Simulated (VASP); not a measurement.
Write the native input for VASP 6.6.1 that does the following.

| Property | Result |
| --- | --- |
| Task | single point |
| Functional | r2SCAN |
| Dispersion | D4 |
| Potentials or basis | VASP PAW PBE potentials, release 64 (Ir_sv_GW) |
| Cutoff | 620 eV |
| k mesh | 12 × 13 × 11 |
| Occupations | fermi-dirac, width 0.05 eV |
| Spin | no spin polarisation |
| Dipole correction | no |
| Further INCAR settings | ALGO = Normal; EDIFF = 1e-06; NBANDS = 14 |

Crystal: Ir.

```xyz
1
Lattice="0.0016 1.9182 1.9169 1.9172 0.0035 1.9151 1.9220 1.9212 -0.0012" Properties=species:S:1:pos:R:3 pbc="T T T"
Ir    0.0000    0.0000    0.0000
```

The input as run:

POSCAR

```
Ir
1.0
    0.0016228802      1.9181704315      1.9169151769
    1.9172355917      0.0034962738      1.9150951788
    1.9220207007      1.9212021140     -0.0011955766
Ir
1
Direct
    0.0000000000      0.0000000000      0.0000000000
```

INCAR.step1

```
PREC     = Accurate       # precision mode
ENCUT    = 620            # plane-wave cutoff, eV
ISMEAR   = -1             # smearing method
SIGMA    = 0.05           # smearing width, eV
LREAL    = F              # projectors in reciprocal space
LASPH    = T              # aspherical terms in the spheres
NELM     = 120            # most SCF steps
NBANDS   = 14             # bands
GGA      = PE             # functional
ALGO     = Normal         # electronic algorithm
EDIFF    = 1E-5           # SCF threshold, eV
LWAVE    = T              # write WAVECAR
LCHARG   = F              # write CHGCAR
GGA_COMPAT= F
```

INCAR.step2

```
PREC     = Accurate       # precision mode
ENCUT    = 620            # plane-wave cutoff, eV
EDIFF    = 1E-6           # SCF threshold, eV
ISMEAR   = -1             # smearing method
SIGMA    = 0.05           # smearing width, eV
LREAL    = F              # projectors in reciprocal space
LASPH    = T              # aspherical terms in the spheres
NELM     = 120            # most SCF steps
ALGO     = Normal         # electronic algorithm
ISIF     = 2              # what is computed and relaxed
LWAVE    = F              # write WAVECAR
LCHARG   = T              # write CHGCAR
METAGGA  = R2SCAN         # meta-GGA
LMIXTAU  = T            
IVDW     = 13             # dispersion correction
LELF     = T              # ELF
LVHAR    = T            
VDW_S6   = 1.0          
VDW_S8   = 0.6018749    
VDW_A1   = 0.51559235   
VDW_A2   = 5.77342911   
NBANDS   = 14             # bands
ISTART   = 1            
GGA_COMPAT= F
```

KPOINTS

```
regular mesh
0
Gamma
  12 13 11
```

Potentials or basis: VASP PAW PBE potentials, release 64 (Ir_sv_GW).

Run with:

```console
$ cat potpaw_PBE.64/Ir_sv_GW/POTCAR > POTCAR
$ cp INCAR.step1 INCAR
$ mpirun -np 1 vasp_std > vasp.out
$ cp INCAR.step2 INCAR
$ mpirun -np 1 vasp_std > vasp.out
```

It gave:

```
Pressure                   : -0.9 GPa
Band gap on the k mesh     : zero (an odd number of electrons rules out a gap without spin polarisation)
Dispersion energy per atom : -0.299 eV
```

Caveat: the PAW data sets were made with another functional, which shifts forces and pressure a little; spin-orbit coupling is left out, which moves the levels of the heavy elements.

It took 4.4 min on 1 thread of Intel(R) Xeon(R) 6975P-C (Granite Rapids), with other jobs on the host, peak memory 0.35 GiB.
